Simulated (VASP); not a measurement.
# B3Rh (Fm-3m) in VASP: a series of runs, part 2 of 2

VASP 6.6.1.

## 4. Relaxation of cell and atoms, PBE

File INCAR:

```
PREC = Accurate
ENCUT = 500
EDIFF = 1E-7
ISMEAR = 0
SIGMA = 0.1
LREAL = F
LASPH = T
NELM = 120
ALGO = Normal
ISIF = 3
LWAVE = F
LCHARG = F
GGA = PE
IBRION = 2
NSW = 100
EDIFFG = -0.01
GGA_COMPAT = F
NELMIN = 4
```

File KPOINTS:

```
Automatic mesh
0
Gamma
  16 16 16
```

File POSCAR:

```
B3Rh
1.0
    0.0000000000      2.5728481940      2.5728481940
    2.5728481940      0.0000000000      2.5728481940
    2.5728481940      2.5728481940      0.0000000000
B Rh
3 1
Direct
    0.2500000000      0.2500000000      0.2500000000
    0.7500000000      0.7500000000      0.7500000000
    0.5000000000      0.5000000000      0.5000000000
    0.0000000000      0.0000000000      0.0000000000
```

Potentials or basis: VASP PAW PBE potentials, release 64 (B, Rh_pv).

On the command line:

```console
cat potpaw_PBE.64/B/POTCAR potpaw_PBE.64/Rh_pv/POTCAR > POTCAR
mpirun -np 1 vasp_std > vasp.out
```

OUTCAR:

```text
PREC = Accurate
   ENCUT = 500
   EDIFF = 1E-7
   ISMEAR = 0
   LREAL = F
   LASPH = T
   NELM = 120
   ISIF = 3
   GGA = PE
   IBRION = 2
   NSW = 100
   EDIFFG = -0.01
   NELMIN = 4

 ion  position               nearest neighbor table
   1  0.250  0.250  0.250-   4 2.23   4 2.23   4 2.23   4 2.23
   2  0.750  0.750  0.750-   4 2.23   4 2.23   4 2.23   4 2.23
   3  0.500  0.500  0.500-   4 2.57   4 2.57   4 2.57   4 2.57   4 2.57   4 2.57
   4  0.000  0.000  0.000-   2 2.23   1 2.23   2 2.23   1 2.23   2 2.23   2 2.23   1 2.23   1 2.23
                             3 2.57   3 2.57   3 2.57   3 2.57   3 2.57   3 2.57

  LATTYP: Found a face centered cubic cell.
 ALAT       =     5.1456963880

  Lattice vectors:

 A1 = (   0.0000000000,   2.5728481940,   2.5728481940)
 A2 = (   2.5728481940,   0.0000000000,   2.5728481940)
 A3 = (   2.5728481940,   2.5728481940,   0.0000000000)

Analysis of symmetry for initial positions (statically):
=====================================================================
 Subroutine PRICEL returns:
 Original cell was already a primitive cell.

 Routine SETGRP: Setting up the symmetry group for a
 face centered cubic supercell.

 Subroutine GETGRP returns: Found 48 space group operations
 (whereof 48 operations were pure point group operations)
 out of a pool of 48 trial point group operations.

The static configuration has the point symmetry O_h .

Analysis of symmetry for dynamics (positions and initial velocities):
=====================================================================
 Subroutine PRICEL returns:
 Original cell was already a primitive cell.

 Routine SETGRP: Setting up the symmetry group for a
 face centered cubic supercell.

 Subroutine GETGRP returns: Found 48 space group operations
 (whereof 48 operations were pure point group operations)
 out of a pool of 48 trial point group operations.

The dynamic configuration has the point symmetry O_h .

 Subroutine INISYM returns: Found 48 space group operations
[... 126 lines left out ...]
   GGA     = PE    functional components
   LHFCALC =     F    Hartree Fock is set to
   AEXX    =    0.0000 exact exchange contribution
   IVDW    =     0    specifies the selected vdW correction
   LEPSILON=     F    determine dielectric tensor
   LRPA    =     F    only Hartree local field effects (RPA)
 conjugate gradient relaxation of ions
 non-spin polarized calculation
 Gauss-broadening in eV      SIGMA  =   0.10
  energy-cutoff  :      500.00
  volume of cell :       34.06
 maximum number of plane-waves:       893
   NGX = 13   NGY = 13   NGZ = 13

--------------------------------------- Ionic step        1  -------------------------------------------

 number of electron      23.9999998 magnetization

 Free energy of the ion-electron system (eV)
  ---------------------------------------------------
  ext. energy  EPLUGINS =         0.00000000
  ---------------------------------------------------
  free energy    TOTEN  =       -22.76430645 eV

  energy without entropy =      -22.75694098  energy(sigma->0) =      -22.76062372

------------------------ aborting loop because EDIFF is reached ----------------------------------------

  FORCE on cell =-STRESS in cart. coord.  units (eV):
  Direction    XX          YY          ZZ          XY          YZ          ZX
  --------------------------------------------------------------------------------------
  -------------------------------------------------------------------------------------
  Total       -0.3515585     -0.3515585     -0.3515585     -0.0000000     -0.0000000      0.0000000
  in kB      -16.5362009    -16.5362009    -16.5362009     -0.0000000     -0.0000000      0.0000000
  external PRESSURE =     -16.5362009 kB  Pullay stress =       0.0000000 kB
[... 63 lines left out ...]
--------------------------------------- Ionic step        3  -------------------------------------------

 number of electron      24.0000001 magnetization

 Free energy of the ion-electron system (eV)
  ---------------------------------------------------
  ext. energy  EPLUGINS =         0.00000000
  ---------------------------------------------------
  free energy    TOTEN  =       -22.76553104 eV

  energy without entropy =      -22.75818197  energy(sigma->0) =      -22.76185650

 E-fermi :  10.3472     XC(G=0): -13.1305

 val. band max:       10.3344604786   @ k =   0.2500   0.0625   0.0000
 cond. band min:      10.3565172701   @ k =  -0.1875   0.0625   0.0000
 fundamental gap:      0.0220567915
 Fermi energy:        10.3471753146

 k-point     1 :       0.0000    0.0000    0.0000
  band No.  band energies     occupation
      1     -36.9447      2.00000
      2     -36.9447      2.00000
      3     -36.9447      2.00000
      4      -4.3306      2.00000
      5       3.6888      2.00000
      6       3.6888      2.00000
[... 433 lines left out ...]
      3     -36.9450      2.00000
      4      -4.1638      2.00000
      5       3.3999      2.00000
      6       3.6569      2.00000
[... 8 lines left out ...]
     15      13.4134      0.00000
     16      13.7033      0.00000

 [... further k-points ...]
[... 5 lines left out ...]
  --------------------------------------------------------------------------------------
  -------------------------------------------------------------------------------------
  Total        0.0009507      0.0009507      0.0009507     -0.0000000     -0.0000000      0.0000000
  in kB        0.0450274      0.0450274      0.0450274     -0.0000000     -0.0000000      0.0000000
  external PRESSURE =       0.0450274 kB  Pullay stress =       0.0000000 kB
[... 19 lines left out ...]
  FREE ENERGIE OF THE ION-ELECTRON SYSTEM (eV)
  ---------------------------------------------------
  free  energy   TOTEN  =       -22.7655310420 eV

  energy  without entropy=      -22.7581819673  energy(sigma->0) =      -22.76185650

 reached required accuracy - stopping structural energy minimisation
```

CONTCAR:

```text
B3Rh
   1.00000000000000
    -0.0000000000000000    2.5669175382503155    2.5669175382503155
     2.5669175382503155   -0.0000000000000000    2.5669175382503155
     2.5669175382503155    2.5669175382503155   -0.0000000000000000
  B               Rh
     3     1
Direct
     0.2500000000000000    0.2500000000000000    0.2500000000000000
     0.7500000000000000    0.7500000000000000    0.7500000000000000
     0.5000000000000000    0.5000000000000000    0.5000000000000000
     0.0000000000000000    0.0000000000000000    0.0000000000000000

  0.00000000E+00  0.00000000E+00  0.00000000E+00
  0.00000000E+00  0.00000000E+00  0.00000000E+00
  0.00000000E+00  0.00000000E+00  0.00000000E+00
  0.00000000E+00  0.00000000E+00  0.00000000E+00
```

Wall time 4.3 min (1 thread of Intel Xeon 8481C, shared host); peak memory 0.22 GiB.

Results:

```yaml
Free_energy: -22.7655 eV
Relaxed_volume: 8.46 Å³/atom
Relaxed_cell: a = 3.630 Å, b = 3.630 Å, c = 3.630 Å, α = 60.00°, β = 60.00°, γ = 60.00°
Space_group_after_relaxing_to_0.1_Å: Fm-3m (No. 225)
Energy_gained_by_relaxing: 0.3 meV/atom
Ionic_steps: 3
Pressure_after_relaxing: 0.0 GPa
Band_gap_on_the_k_mesh: zero (bands 12 and 13 overlap by 1.71 eV)
```

The path:
| step | energy change (eV) | largest force (eV/Å) | pressure (GPa) | volume (Å³) |
| --- | --- | --- | --- | --- |
| 1 | 0.0000 | 0.0000 | -1.65 | 34.06 |
| 2 | -0.0003 | 0.0000 | 1.45 | 33.63 |
| 3 | -0.0012 | 0.0000 | 0.00 | 33.83 |

Final structure:
```
B Rh
1.0
     0.00000    2.56692    2.56692
     2.56692    0.00000    2.56692
     2.56692    2.56692    0.00000
B Rh
3 1
Direct
  0.25000 0.25000 0.25000
  0.75000 0.75000 0.75000
  0.50000 0.50000 0.50000
  0.00000 0.00000 0.00000
```

## 5. Overview

```tsv
task	spin	cell	k mesh	gap on the mesh (eV)	pressure (GPa)
single point	collinear, ferromagnetic start	a = 3.639 Å, angles 60.0°, 4 atoms	6 × 6 × 6	none	0.0
single point	off	a = 3.688 Å, angles 60.0°, 4 atoms	6 × 6 × 6	none	-8.8
relaxation of cell and atoms	off	relaxed from a = 3.639 Å, angles 60.0°, 4 atoms	16 × 16 × 16	none	0.0
```

Alike in all rows: level PBE; potentials or basis VASP PAW PBE potentials, release 64 (B, Rh_pv); cutoff (eV) 500; smearing gaussian 0.1 eV.

Caveats: the cell stands under tension (at least some runs).

Absolute energies hang on the potentials; compare differences alone.

The gap in the log of VASP goes by the Fermi energy; the results here count the filled bands.